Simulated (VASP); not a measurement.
# AlP in VASP: single point with PBE+D3(BJ)

Aim: the single point of AlP with PBE+D3(BJ).

All numbers are computed with VASP 6.6.1; they aren't measurements. Logs are shortened: lines on timing, memory, paths and dates and some standing lists are left out, and cuts for length are marked.

## 1. The cell of the first run

The cell holds a slab with vacuum, 4 atoms: a = 3.927 Å, b = 3.927 Å, c = 32.607 Å, α = 90.00°, β = 90.00°, γ = 120.00°.

## 2. Single point, PBE+D3(BJ)

INCAR

```
PREC = Accurate ; ENCUT = 400
EDIFF = 1E-6 ; ISMEAR = 0
SIGMA = 0.02 ; LREAL = F
LASPH = T ; NELM = 120
ALGO = Normal ; ISIF = 2
LWAVE = F ; LCHARG = F
LDIPOL = T ; IDIPOL = 3
DIPOL = 0.5 0.5 0.500 ; GGA = PE
IVDW = 12 ; NBANDS = 16
GGA_COMPAT = F ; NELMDL = -8
```

KPOINTS

```
Automatic mesh
0
Gamma
  9 9 1
```

POSCAR

```
AlP
1.0
    3.9268568308      0.0000000000      0.0000000000
   -1.9634284154      3.4007577725      0.0000000000
    0.0000000000      0.0000000000     32.6070982713
Al P
2 2
Direct
    0.3333333333      0.6666666667      0.4510550006
    0.3333333333      0.6666666667      0.5489713161
    0.6666666667      0.3333333333      0.4405534183
    0.0000000000      0.0000000000      0.5594202651
```

Potentials or basis: VASP PAW PBE potentials, release 64 (Al, P).

Launch:

```
> cat potpaw_PBE.64/Al/POTCAR potpaw_PBE.64/P/POTCAR > POTCAR
> mpirun -np 1 vasp_std > vasp.out
```

OUTCAR:

```text
PREC = Accurate
   ENCUT = 400
   EDIFF = 1E-6
   ISMEAR = 0
   LREAL = F
   LASPH = T
   NELM = 120
   ISIF = 2
   GGA = PE
   IVDW = 12
   NELMDL = -8
 IVDW          = 12

 ion  position               nearest neighbor table
   1  0.333  0.667  0.451-   3 2.29   3 2.29   3 2.29   2 3.19
   2  0.333  0.667  0.549-   4 2.29   4 2.29   4 2.29   1 3.19
   3  0.667  0.333  0.441-   1 2.29   1 2.29   1 2.29
   4  0.000  0.000  0.559-   2 2.29   2 2.29   2 2.29

  LATTYP: Found a hexagonal cell.
 ALAT       =     3.9268568308
 C/A-ratio  =     8.3036127051

  Lattice vectors:

 A1 = (   3.9268568308,   0.0000000000,   0.0000000000)
 A2 = (  -1.9634284154,   3.4007577725,   0.0000000000)
 A3 = (   0.0000000000,   0.0000000000,  32.6070982713)

Analysis of symmetry for initial positions (statically):
=====================================================================
 Subroutine PRICEL returns:
 Original cell was already a primitive cell.

 Routine SETGRP: Setting up the symmetry group for a
 hexagonal supercell.

 Subroutine GETGRP returns: Found  6 space group operations
 (whereof  6 operations were pure point group operations)
 out of a pool of 24 trial point group operations.

The static configuration has the point symmetry C_3v.

Analysis of symmetry for dynamics (positions and initial velocities):
=====================================================================
 Subroutine PRICEL returns:
 Original cell was already a primitive cell.

 Routine SETGRP: Setting up the symmetry group for a
 hexagonal supercell.

 Subroutine GETGRP returns: Found  6 space group operations
 (whereof  6 operations were pure point group operations)
 out of a pool of 24 trial point group operations.

The dynamic configuration has the point symmetry C_3v.

 Subroutine INISYM returns: Found  6 space group operations
 (whereof  6 operations are pure point group operations),
 and found     1 'primitive' translations

----------------------------------------------------------------------------------------

                                     Primitive cell

  volume of cell :     435.4446

  direct lattice vectors                    reciprocal lattice vectors
     3.926856831  0.000000000  0.000000000     0.254656598  0.147026055  0.000000000
    -1.963428415  3.400757772  0.000000000     0.000000000  0.294052110  0.000000000
     0.000000000  0.000000000 32.607098271     0.000000000  0.000000000  0.030668169

  length of vectors
     3.926856831  3.926856831 32.607098271     0.294052110  0.294052110  0.030668169

  position of ions in fractional coordinates (direct lattice)
     0.333333333  0.666666667  0.451055001
     0.333333333  0.666666667  0.548971316
     0.666666667  0.333333333  0.440553418
     0.000000000  0.000000000  0.559420265

  ion indices of the primitive-cell ions
   primitive index   ion index
                 1           1
                 2           2
                 3           3
                 4           4

----------------------------------------------------------------------------------------

 KPOINTS: Automatic mesh

Automatic generation of k-mesh.
 Grid dimensions read from file:
 generate k-points for:    9    9    1

 Generating k-lattice:

  Cartesian coordinates                     Fractional coordinates (reciprocal lattice)
     0.028295178  0.016336228  0.000000000     0.111111111  0.000000000  0.000000000
     0.000000000  0.032672457  0.000000000     0.000000000  0.111111111  0.000000000
     0.000000000  0.000000000  0.030668169     0.000000000  0.000000000  1.000000000

  Length of vectors
     0.032672457  0.032672457  0.030668169

  Shift w.r.t. Gamma in fractional coordinates (k-lattice)
     0.000000000  0.000000000  0.000000000

 Subroutine IBZKPT returns following result:
 ===========================================

 Found     12 irreducible k-points:

 Following reciprocal coordinates:
            Coordinates               Weight
  0.000000  0.000000  0.000000      1.000000
  0.111111  0.000000  0.000000      6.000000
  0.222222 -0.000000  0.000000      6.000000
  0.333333  0.000000  0.000000      6.000000
  0.444444 -0.000000  0.000000      6.000000
  0.111111  0.111111  0.000000      6.000000
  0.222222  0.111111  0.000000     12.000000
  0.333333  0.111111  0.000000     12.000000
  0.444444  0.111111  0.000000      6.000000
  0.222222  0.222222  0.000000      6.000000
  0.333333  0.222222  0.000000     12.000000
  0.333333  0.333333  0.000000      2.000000
   k-points           NKPTS =     12   k-points in BZ     NKDIM =     12   number of bands    NBANDS=     16
   number of dos      NEDOS =    301   number of ions     NIONS =      4
   total plane-waves  NPLWV = 169344
   dimension x,y,z NGX =    28 NGY =   28 NGZ =  216
   dimension x,y,z NGXF=    56 NGYF=   56 NGZF=  432
   ions per type =               2   2
   NGX,Y,Z   is equivalent  to a cutoff of  11.85, 11.85, 11.01 a.u.
   NGXF,Y,Z  is equivalent  to a cutoff of  23.71, 23.71, 22.03 a.u.
 SYSTEM =  unknown system
   PREC   = accura    normal or accurate (medium, high low for compatibility)
   ISTART =      0    job   : 0-new  1-cont  2-samecut
   ICHARG =      2    charge: 1-file 2-atom 10-const
   ISPIN  =      1    spin polarized calculation?
   LNONCOLLINEAR =      F non collinear calculations
   LSORBIT =      F    spin-orbit coupling
   LASPH  =      T    aspherical Exc in radial PAW
   ENCUT  =  400.0 eV  29.40 Ry    5.42 a.u.   6.40  6.40 53.17*2*pi/ulx,y,z
   NELM   =    120;   NELMIN=  2; NELMDL= -8     # of ELM steps
   EDIFF  = 0.1E-05   stopping-criterion for ELM
   LREAL  =      F    real-space projection
   EDIFFG = 0.1E-04   stopping-criterion for IOM
   NSW    =      0    number of steps for IOM
   IBRION =     -1    ionic relax: 0-MD 1-quasi-New 2-CG
   NFREE  =      0    steps in history (QN), initial steepest desc. (CG)
   ISIF   =      2    stress and relaxation
   ISYM   =      2    0-nonsym 1-usesym 2-fastsym
   POTIM  = 0.5000    time-step for ionic-motion
   TEBEG  =    0.0;   TEEND  =   0.0 temperature during run
   PSTRESS=    0.0 pullay stress
   NELECT =      16.0000    total number of electrons
   NUPDOWN=      -1.0000    fix difference up-down
   EMIN   =  10.00;   EMAX   =-10.00  energy-range for DOS
   EFERMI =   0.00;   METHOD = LEGACY
   ISMEAR =     0;   SIGMA  =   0.02  broadening in eV -4-tet -1-fermi 0-gaus
   EFERMI_NEDOS =   21; number of points for ismear=-14 and -15
   IALGO  =     38    algorithm
   IMIX   =      4    mixing-type and parameters
     AMIX     =   0.40;   BMIX     =  1.00
     AMIX_MAG =   1.60;   BMIX_MAG =  1.00
  volume/ion in A,a.u.               =     108.86       734.63
  Fermi-wavevector in a.u.,A,eV,Ry     =   0.544257  1.028496  4.030256  0.296215
  Thomas-Fermi vector in A             =   1.573098
   LORBIT       =      0    0 simple, 1 ext, 2 COOP (PROOUT), +10 PAW based schemes
   GGA     = PE    functional components
   LHFCALC =     F    Hartree Fock is set to
   AEXX    =    0.0000 exact exchange contribution
   IVDW    =    12    specifies the selected vdW correction
   LEPSILON=     F    determine dielectric tensor
   LRPA    =     F    only Hartree local field effects (RPA)
 non-spin polarized calculation
 Gauss-broadening in eV      SIGMA  =   0.02
  energy-cutoff  :      400.00
  volume of cell :      435.44
 maximum number of plane-waves:      7973
 NGX is ok and might be reduce to    28
   NGX = 13   NGY = 13   NGZ =107

 number of electron      16.0000000 magnetization

 dipolmoment           0.000000      0.000000     -0.000271 electrons x Angstroem

 Free energy of the ion-electron system (eV)
  ---------------------------------------------------
  ext. energy  EPLUGINS =         0.00000000
  ---------------------------------------------------
  free energy    TOTEN  =       -18.65766958 eV

  energy without entropy =      -18.65766958  energy(sigma->0) =      -18.65766958

 E-fermi :  -3.7459     XC(G=0):  -2.2325

 val. band max:       -3.8620382983   @ k =   0.3333   0.2222   0.0000
 cond. band min:      -2.9674358108   @ k =   0.3333   0.3333   0.0000
 fundamental gap:      0.8946024875
 Fermi energy:        -3.7458837212

 k-point     1 :       0.0000    0.0000    0.0000
  band No.  band energies     occupation
      1     -14.4692      2.00000
      2     -14.1572      2.00000
      3      -6.8286      2.00000
      4      -4.7817      2.00000
      5      -4.5654      2.00000
      6      -4.5654      2.00000
[... 8 lines left out ...]
     15       1.0282      0.00000
     16       1.4868      0.00000

 k-point     2 :       0.1111    0.0000    0.0000
  band No.  band energies     occupation
      1     -14.3554      2.00000
      2     -14.0512      2.00000
      3      -6.7618      2.00000
      4      -5.3522      2.00000
      5      -5.2383      2.00000
      6      -4.7713      2.00000
[... 8 lines left out ...]
     15       1.4591      0.00000
     16       1.6196      0.00000

 k-point     3 :       0.2222   -0.0000    0.0000
  band No.  band energies     occupation
      1     -14.0305      2.00000
      2     -13.7532      2.00000
      3      -7.1189      2.00000
      4      -6.6426      2.00000
      5      -5.9471      2.00000
      6      -5.1448      2.00000
[... 8 lines left out ...]
     15       2.2082      0.00000
     16       2.3683      0.00000
[... 134 lines left out ...]
 k-point    11 :       0.3333    0.2222    0.0000
  band No.  band energies     occupation
      1     -12.9520      2.00000
      2     -12.8736      2.00000
      3      -9.0007      2.00000
      4      -8.4785      2.00000
      5      -6.8166      2.00000
      6      -6.7129      2.00000
[... 8 lines left out ...]
     15       2.8127      0.00000
     16       3.4045      0.00000

 k-point    12 :       0.3333    0.3333    0.0000
  band No.  band energies     occupation
      1     -12.7976      2.00000
      2     -12.7942      2.00000
      3      -9.0747      2.00000
      4      -8.4526      2.00000
      5      -7.1608      2.00000
      6      -7.1571      2.00000
[... 8 lines left out ...]
     15       2.8384      0.00000
     16       3.0338      0.00000

------------------------ aborting loop because EDIFF is reached ----------------------------------------

 vacuum level on the upper side and lower side of the slab       (xc-potential included)        -0.011        -0.007

 Edisp (eV)   -0.74271

 E8    (eV) :    -0.3212

  FORCE on cell =-STRESS in cart. coord.  units (eV):
  Direction    XX          YY          ZZ          XY          YZ          ZX
  --------------------------------------------------------------------------------------
  -------------------------------------------------------------------------------------
  Total      -1.12281    -1.12281    -0.04661     0.00000    -0.00000     0.00000
  in kB      -4.13127    -4.13127    -0.17151     0.00000    -0.00000     0.00000
  external pressure =       -2.81 kB  Pullay stress =        0.00 kB

 VOLUME and BASIS-vectors are now :
 -----------------------------------------------------------------------------
  energy-cutoff  :      400.00
  volume of cell :      435.44
      direct lattice vectors                 reciprocal lattice vectors
     3.926856831  0.000000000  0.000000000     0.254656598  0.147026055  0.000000000
    -1.963428415  3.400757772  0.000000000     0.000000000  0.294052110  0.000000000
     0.000000000  0.000000000 32.607098271     0.000000000  0.000000000  0.030668169

 POSITION                                       TOTAL-FORCE (eV/Angst)
 -----------------------------------------------------------------------------------
     -0.00000      2.26717     14.70759         0.000000      0.000000     -0.000693
     -0.00000      2.26717     17.90036        -0.000000     -0.000000     -0.001324
      1.96343      1.13359     14.36517        -0.000000     -0.000000      0.010588
      0.00000      0.00000     18.24107         0.000000      0.000000     -0.008571
 -----------------------------------------------------------------------------------
    total drift:                                0.000000     -0.000000     -0.000200

  FREE ENERGIE OF THE ION-ELECTRON SYSTEM (eV)
  ---------------------------------------------------
  free  energy   TOTEN  =       -19.4003764447 eV

  energy  without entropy=      -19.4003764447  energy(sigma->0) =      -19.40037644

 vacuum level on the upper side and lower side of the slab         1.929         1.933
```

Run time: 86 s. Hardware: 1 thread of Intel Xeon 8481C, shared host; peak memory 0.4 GiB.

Results:

* Free energy: -19.4004 eV
* Largest force: 0.011 eV/Å
* Band gap on the k mesh: 0.89 eV (least direct gap 0.93 eV)
* Dispersion energy per atom: -0.186 eV

Forces on the atoms (eV/Å):
```
Al   0.000  0.000 -0.001
Al   0.000  0.000 -0.001
P    0.000  0.000  0.011
P    0.000  0.000 -0.009
```
